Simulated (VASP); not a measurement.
Wanted: the native input for a VASP 6.6.1 run.

| Quantity | Value |
| --- | --- |
| Task | single point |
| Functional | PBE |
| Potentials or basis | VASP PAW PBE potentials, release 64 (Fe, Pt) |
| Cutoff | 520 eV |
| k mesh | 8 × 8 × 6 |
| Occupations | fermi-dirac, width 0.05 eV |
| Spin | collinear spin, ferromagnetic start |
| Starting moments | [4.5, 0.0] μB |
| Dipole correction | no |
| Further INCAR settings | ALGO = Normal; EDIFF = 1e-06; NBANDS = 20 |

The structure of FePt lies in POSCAR:

```
FePt
1.0
    2.7593396363      0.0000000000      0.0000000000
    0.0000000000      2.7593396363      0.0000000000
    0.0000000000      0.0000000000      3.7689529822
Fe Pt
1 1
Direct
    0.0000000000      0.0000000000      0.0000000000
    0.5000000000      0.5000000000      0.5000000000
```

The input as run:

INCAR

```
SYSTEM = FePt
  PREC = Accurate
  ENCUT = 520
  EDIFF = 1E-6
  ISMEAR = -1
  SIGMA = 0.05
  LREAL = .FALSE.
  LASPH = .TRUE.
  NELM = 150
  ALGO = Normal
  ISIF = 2
  LWAVE = .FALSE.
  LCHARG = .FALSE.
  ISPIN = 2
  MAGMOM = 4.5 0
  LORBIT = 11
  LMAXMIX = 4
  GGA = PE
  NBANDS = 20
```

KPOINTS

```
regular mesh
0
G
  8 8 6
  0 0 0
```

Potentials or basis: VASP PAW PBE potentials, release 64 (Fe, Pt).

Command:

```console
$ cat potpaw_PBE.64/Fe/POTCAR potpaw_PBE.64/Pt/POTCAR > POTCAR
$ mpirun -np 1 vasp_std > vasp.out
```

Results of the run:

The pressure is -4.7 GPa. The net moment is 3.38 μB per cell, the site moments are Fe +3.00; Pt +0.36 μB and the valence electrons inside the program's atomic spheres are Fe 6.91; Pt 9.35.

Caveat: the cell stands under tension.

It took 61 s on 1 thread of Intel(R) Xeon(R) Processor (Emerald Rapids) (shared host), peak memory 0.19 GiB.
